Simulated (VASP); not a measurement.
Runs of VASP 6.6.1 on Cs. The structure is that of space group Im-3m (No. 229), or close to it. The cells are those of the table. 

| task | cell | gap on the mesh (eV) | pressure (GPa) |
| --- | --- | --- | --- |
| single point | a = 5.201 Å, angles 109.5°, 1 atom | none | (a) |
| single point | a = 4.902 Å, angles 109.5°, 1 atom | none | 0.5 |
| relaxation of cell and atoms | relaxed to 3 GPa from a = 4.226 Å, angles 109.5°, 1 atom | none | 3.0 |
| single point | a = 4.442 Å, angles 109.5°, 1 atom | none | 2.0 |
| single point | a = 4.628 Å, angles 109.5°, 1 atom | none | 1.2 |

Alike in all rows: level PBEsol; potentials or basis VASP PAW PBE potentials, release 64 (Cs_sv); no spin polarisation; k mesh 12 × 12 × 12; cutoff (eV) 500; smearing gaussian 0.1 eV.

Fill in the values left out.

(a) 0.0.

Caveats: the PAW data sets were made with another functional, which shifts forces and pressure a little; spin-orbit coupling is left out, which moves the levels of the heavy elements; the cell is relaxed towards a set pressure, so the run minimises the enthalpy, not the energy (at least some runs).

A k mesh can miss the band edges, and the runs leave out spin-orbit coupling on Cs.

A gap of «none» marks levels without a gap at the run's occupations.

Wall times: PBEsol cell relaxation, 24 s; PBEsol single point (4 runs), 18 to 46 s each. They ran on one MPI rank of Intel Xeon (Emerald Rapids) or Intel Xeon 8481C. Launch command: `mpirun -np 1 vasp_std > vasp.out`. The times give a sense of scale, and aren't a controlled comparison. The hosts were shared with other jobs.
